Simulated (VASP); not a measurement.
Runs of VASP 6.6.1 on WC. The structure is that of space group P-6m2 (No. 187), or close to it. The cells are those of the table. 

```tsv
cell	gap on the mesh (eV)	pressure (GPa)
a = 2.877, b = 2.877, c = 2.808 Å, angles 90.0, 90.0, 120.0°, 2 atoms	none	10.7
a = 2.847, b = 2.847, c = 2.779 Å, angles 90.0, 90.0, 120.0°, 2 atoms	none	(b)
a = 2.906, b = 2.906, c = 2.837 Å, angles 90.0, 90.0, 120.0°, 2 atoms	none	-2.3
a = 2.935, b = 2.935, c = 2.865 Å, angles 90.0, 90.0, 120.0°, 2 atoms	none	-13.5
a = 2.964, b = 2.964, c = 2.892 Å, angles 90.0, 90.0, 120.0°, 2 atoms	none	(a)
```

Alike in all rows: task single point; level PBEsol; potentials or basis VASP PAW PBE potentials, release 64 (W_sv, C); no spin polarisation; k mesh 11 × 11 × 10; cutoff (eV) 600; smearing fermi-dirac 0.1 eV.

Q: Estimate the missing entries.

A: (a) -22.9; (b) 26.0.

Caveats: the PAW data sets were made with another functional, which shifts forces and pressure a little; spin-orbit coupling is left out, which moves the levels of the heavy elements; the cell stands under pressure (at least some runs); the cell stands under tension (at least some runs).

A k mesh can miss the band edges, and the runs leave out spin-orbit coupling on W.

A gap of «none» marks levels without a gap at the run's occupations.

Run times: 5 timed runs behind this (PBEsol single point; inputs of 2 atoms) took 17 to 39 s of wall time each (median 21 s), on one MPI rank of Intel Xeon (Emerald Rapids) or Intel Xeon 8481C. Launch command: `mpirun -np 1 vasp_std > vasp.out`. The hosts were shared, so the times are rough.
